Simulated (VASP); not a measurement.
# AlAsH2: single point with PBE+D3(BJ)

System: AlAsH2, a slab with vacuum.

```
CELL_PARAMETERS angstrom
4.14903 0.00000 0.00000
-2.07452 3.52271 0.00000
0.00000 0.00000 32.00000
ATOMIC_POSITIONS crystal
Al 0.33300 0.66600 0.51176
As 0.66844 0.33688 0.48748
H 0.33115 0.66229 0.56136
H 0.66741 0.33483 0.44002
```

This cell differs from its parent crystal: strain along x +0.020, then relaxed in part.

```
Program             : VASP 6.6.1
Task                : single point
Functional          : PBE
Dispersion          : D3(BJ)
Potentials or basis : VASP PAW PBE potentials, release 64 (Al, As, H)
Cutoff              : 400 eV
k mesh              : 6 × 6 × 1
Occupations         : gaussian, width 0.02 eV
Spin                : no spin polarisation
```

The largest force is 0.096 eV/Å, the band gap on the k mesh is 2.44 eV and the dispersion energy per atom is -0.086 eV.

Forces in eV/Å, atoms in the order of the input:
```
Al   0.000 -0.004  0.006
As   0.000  0.009  0.081
H    0.000 -0.002  0.009
H    0.000 -0.003 -0.096
```

Levels at points of the mesh, in eV from the valence-band top:
```
           k point  band 3  band 4  band 5  band 6  band 7  band 8
(0.00, 0.00, 0.00)   -1.73   -0.13    0.00    2.44    3.95    5.02
(0.50, 0.00, 0.00)   -3.59   -1.47   -1.02    3.02    4.24    5.10
(0.00, 0.50, 0.00)   -3.57   -1.46   -1.18    2.83    4.27    5.14
```

Wall time 3.5 min on 1 thread of Intel Xeon 8481C, with other jobs on the host, peak memory 0.45 GiB.

Caveat: the cell differs from its parent crystal (strain along x +0.020, then relaxed in part).
